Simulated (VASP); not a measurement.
InGaTe3:

```
In Ga Te
1.0
     3.30981    1.91092    4.53558
    -3.30981    1.91092    4.53558
     0.00000   -3.82184    4.53558
In Ga Te
1 1 3
Direct
  0.50000 0.50000 0.50000
  0.00000 0.00000 0.00000
  0.50000 0.50000 0.00000
  0.00000 0.50000 0.50000
  0.50000 0.00000 0.50000
```

The cell was generated, and may not be a known phase.

- Program: VASP 6.6.1
- Task: relaxation of cell and atoms
- Functional: PBE
- Potentials or basis: VASP PAW PBE potentials, release 64 (In_d, Ga_d, Te)
- Cutoff: 600 eV
- k mesh: 3 × 3 × 3
- Occupations: gaussian, width 0.1 eV
- Spin: no spin polarisation

At the start: pressure 3.4 GPa; volume 34.42 Å³/atom.

How do energy, volume and symmetry change on relaxing?

Over 6 steps the energy falls by 37.4 meV/atom and the volume is 37.49 Å³/atom (+8.9 %); space group R-3m (No. 166, to 0.1 Å) before and after.

The path:
| step | energy change (eV) | largest force (eV/Å) | pressure (GPa) | volume (Å³) |
| --- | --- | --- | --- | --- |
| 1 | 0.0000 | 0.0000 | 3.36 | 172.12 |
| 2 | -0.1769 | 0.0000 | -0.37 | 190.70 |
| 3 | -0.1786 | 0.0000 | -0.09 | 188.84 |
| 4 | -0.1786 | 0.0000 | -0.14 | 189.19 |
| 5 | -0.1818 | 0.0000 | -0.12 | 188.74 |
| 6 | -0.1869 | 0.0000 | -0.03 | 187.47 |

Final structure:
```cif
data_structure
_symmetry_space_group_name_H-M 'P 1'
_symmetry_Int_Tables_number 1
_cell_length_a 6.0310
_cell_length_b 6.0310
_cell_length_c 6.0310
_cell_angle_alpha 70.057
_cell_angle_beta 70.057
_cell_angle_gamma 70.057
_cell_volume 187.47
loop_
_atom_site_label
_atom_site_type_symbol
_atom_site_fract_x
_atom_site_fract_y
_atom_site_fract_z
_atom_site_occupancy
In1 In 0.50000 0.50000 0.50000 1
Ga1 Ga 0.00000 0.00000 0.00000 1
Te1 Te 0.50000 0.50000 0.00000 1
Te2 Te 0.00000 0.50000 0.50000 1
Te3 Te 0.50000 0.00000 0.50000 1
```

Caveat: the k points lie up to 0.38 Å⁻¹ apart in the final cell, too coarse for converged energies and pressures of a metal.

Time and hardware: the PBE cell relaxation behind this (5 atoms in its input) took 1.9 min on one MPI rank of Intel Xeon 6975P-C (Granite Rapids). The command was `mpirun -np 1 vasp_std > vasp.out`. The host was shared with other jobs.
